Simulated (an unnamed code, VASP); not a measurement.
# BP: VASP beside the unnamed code

```
CELL_PARAMETERS angstrom
0.00000 2.01138 2.25998
2.25998 0.00000 2.25998
2.25998 2.01138 0.00000
ATOMIC_POSITIONS crystal
B 0.00000 0.00000 0.00000
P 0.75000 0.75000 0.75000
```

Change from the starting cell: engineering shear strain xz +0.0000, normal strain along z -0.1100.

Alike in both runs: functional PBEsol; k mesh 10 × 10 × 10; occupations gaussian, width 0.05 eV; no spin polarisation.

The unnamed code relaxed the structure, and its values are those at the end. VASP's run is a single point on that final structure, the one shown.

```csv
,VASP,unnamed code
version,VASP 6.6.1,unnamed code
potentials or method,"VASP PAW PBE potentials, release 64 (B, P)","scalar-relativistic, plane waves, PAW"
plane-wave cutoff (eV),500,520
valence electrons in the cell,8,8
```

VASP gave:

| Property | Result |
| --- | --- |
| gap on the k mesh at the Fermi level (eV) | none |
| pressure (GPa) | 23.9 |

Question: What did the unnamed code give for the same quantities?

Answer: gap on the k mesh at the Fermi level (eV): none; pressure (GPa): 23.8.

VASP's potentials were made for PBE, not for PBEsol. A gap of «none» marks a metal or a gap that the smearing closes. The unnamed code's warnings: stress scf threshold loose.

How long it took:

- unnamed code: 3.1 s of wall time on 1 thread of an Arm Neoverse V2, started by `dft run input.yaml --threads 1 --pin off --max-ram 2048MiB --backend cpu --events-out ev --progress --plain --runs-dir out`.

Each run was timed once on a shared host, so it is rough. The unnamed code's time covers its whole relaxation. The unnamed code was a development build. These times show the scale of the cost.
